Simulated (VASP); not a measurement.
A run of VASP 6.6.1:

The input INCAR:

```
PREC     = Accurate       # precision mode
ENCUT    = 600            # plane-wave cutoff, eV
EDIFF    = 1E-7           # SCF threshold, eV
ISMEAR   = 0              # smearing method
SIGMA    = 0.2            # smearing width, eV
LREAL    = F              # projectors in reciprocal space
LASPH    = T              # aspherical terms in the spheres
NELM     = 120            # most SCF steps
ALGO     = Normal         # electronic algorithm
ISIF     = 3              # what is computed and relaxed
LWAVE    = F              # write WAVECAR
LCHARG   = F              # write CHGCAR
GGA      = PE             # functional
IBRION   = 2              # ionic algorithm
NSW      = 80             # ionic steps
EDIFFG   = -0.025         # ionic threshold
GGA_COMPAT= F            
NELMIN   = 4
```

KPOINTS

```
Automatic mesh
0
Gamma
  6 4 4
```

POSCAR

```
Sr2AlO
1.0
    0.0294075580     -3.7335073693      0.0170221693
   -6.3410459572      0.0484423081     -0.0418674007
   -0.0558043824      0.0373743010     -8.2172896296
Sr Al O
4 2 2
Direct
    0.4957853280      0.7430503344      0.1164285337
    0.5169531948      0.2467435561      0.8517777036
    1.0099719074      0.2340925034      0.2333933808
    0.9726015460      0.7679167841      0.7562047761
    0.5294128524      1.0141849078      0.5151277160
    0.4678851802      0.5155466796      0.5029500803
    0.9827762624      1.0013169066      1.0106827962
    1.0246137289      0.4771483280      1.0134350133
```

Potentials or basis: VASP PAW PBE potentials, release 64 (Sr_sv, Al, O).

Launch:

```bash
$ cat potpaw_PBE.64/Sr_sv/POTCAR potpaw_PBE.64/Al/POTCAR potpaw_PBE.64/O/POTCAR > POTCAR
$ mpirun -np 1 vasp_std > vasp.out
```

Hardware: 1 thread of Intel(R) Xeon(R) Platinum 8259CL CPU @ 2.50GHz (Skylake/Cascade Lake), on a shared host.

**Question.** How long does it take, and how much memory?

**Answer.** It took 110 min on 1 thread of Intel(R) Xeon(R) Platinum 8259CL CPU @ 2.50GHz (Skylake/Cascade Lake), with other jobs on the host, peak memory 0.6 GiB. Counts: scf iterations 207, k points 52, ion steps 20.
